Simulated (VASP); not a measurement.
Write the native input for VASP 6.6.1 that does the following.

- Task: single point
- Functional: BLYP
- Potentials or basis: VASP PAW PBE potentials, release 64 (Gd)
- Cutoff: 600 eV
- k mesh: 7 × 7 × 7
- Occupations: methfessel-paxton, width 0.05 eV
- Spin: collinear spin, ferromagnetic start
- Starting moments: [4.9] μB
- Dipole correction: no
- Further INCAR settings: ALGO = Normal; EDIFF = 1e-06; NBANDS = 19

The structure of Gd lies in POSCAR:

```
Gd
1.0
    0.0000000000      2.5858190900      2.5858190900
    2.5858190900      0.0000000000      2.5858190900
    2.5858190900      2.5858190900      0.0000000000
Gd
1
Direct
    0.0000000000      0.0000000000      0.0000000000
```

This isn't the form of Gd at room conditions, which is hcp.

One way to write it, as run:

INCAR

```
PREC = Accurate
ENCUT = 600
EDIFF = 1E-6
ISMEAR = 1
SIGMA = 0.05
LREAL = F
LASPH = T
NELM = 200
ALGO = Normal
ISIF = 2
LWAVE = F
LCHARG = F
ISPIN = 2
MAGMOM = 4.9
LORBIT = 11
LMAXMIX = 6
GGA = B5
ALDAX = 1.0
AGGAX = 1.0
AGGAC = 1.0
ALDAC = 0.0
NBANDS = 19
GGA_COMPAT = F
```

KPOINTS

```
regular mesh
0
Gamma
  7 7 7
```

Potentials or basis: VASP PAW PBE potentials, release 64 (Gd).

Launch:

```bash
$ cat potpaw_PBE.64/Gd/POTCAR > POTCAR
$ mpirun -np 1 vasp_std > vasp.out
```

Results of the run:

```json
{
 "Pressure": "-0.7 GPa",
 "Net moment": "7.19 μB per cell",
 "Site moments": "Gd +6.83 μB",
 "Valence electrons inside the program's atomic spheres": "Gd 15.22"
}
```

Caveat: the PAW data sets were made with another functional, which shifts forces and pressure a little.

It used 150 s of CPU time on 1 thread of Intel Xeon 8481C, on a shared host.
